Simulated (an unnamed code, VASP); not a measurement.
**One calculation of ReB3, two programs**

```xyz
8
Lattice="2.8769 0.0000 0.0000 0.1483 2.9035 0.0000 0.0062 0.0097 7.8687" Properties=species:S:1:pos:R:3 pbc="T T T"
Re    1.8872    1.3657    1.9459
Re    1.8186    1.4058    5.9269
B     0.2717    0.0458    3.0234
B     0.2890    0.0334    6.9801
B     0.3003    0.0442    0.9129
B     0.2692    0.0538    4.8222
B     0.4992    1.4469    0.0051
B     0.7370    1.4452    3.9238
```

Change from the starting cell: the structure that the rattled cell fell into.

Alike in both runs: task relaxation of cell and atoms; functional PBE; k mesh 6 × 6 × 2; occupations gaussian, width 0.1 eV; no spin polarisation.

|  | VASP | unnamed code |
| --- | --- | --- |
| version | VASP 6.6.1 | unnamed code |
| potentials or method | VASP PAW PBE potentials, release 64 (Re, B) | scalar-relativistic, plane waves, PAW |
| plane-wave cutoff (eV) | 600 | 420 |
| valence electrons in the cell | 32 | 48 |

|  | VASP | unnamed code | unnamed code less VASP |
| --- | --- | --- | --- |
| gap on the k mesh at the Fermi level, each at its own relaxed structure (eV) | none | none | - |
| relaxed volume (Å³/atom) | 8.49 | 8.46 | -0.030 |
| relaxed length of the cell vector where the two differ most in proportion (Å) | 2.916 | 2.912 | -0.0036 |

A gap of «none» marks a metal or a gap that the smearing closes. VASP's potentials hold 32 valence electrons a cell and the unnamed code's 48, so a difference there can come from the potentials and not from the codes.

The k mesh is coarse, so the values compare programs but aren't converged. Spin-orbit coupling is off throughout.

Time and hardware:

|  | VASP | unnamed code |
| --- | --- | --- |
| wall time | not given | 114 s |
| run on | 1 core | 1 thread |
| processor | Intel Xeon Platinum 8375C (Ice Lake) | Intel Xeon at 2.5 GHz (Skylake/Cascade Lake) |
| launch command | `mpirun -np 1 vasp_std > vasp.out` | `dft run input.yaml --threads 1 --pin off --max-ram 2560MiB --backend cpu --events-out ev --progress --plain --runs-dir out` |

Each run was timed once on a host shared with other jobs, which can slow it. The unnamed code's time covers its whole relaxation, of 8 steps. The unnamed code was a development build. These times show the scale of the cost.
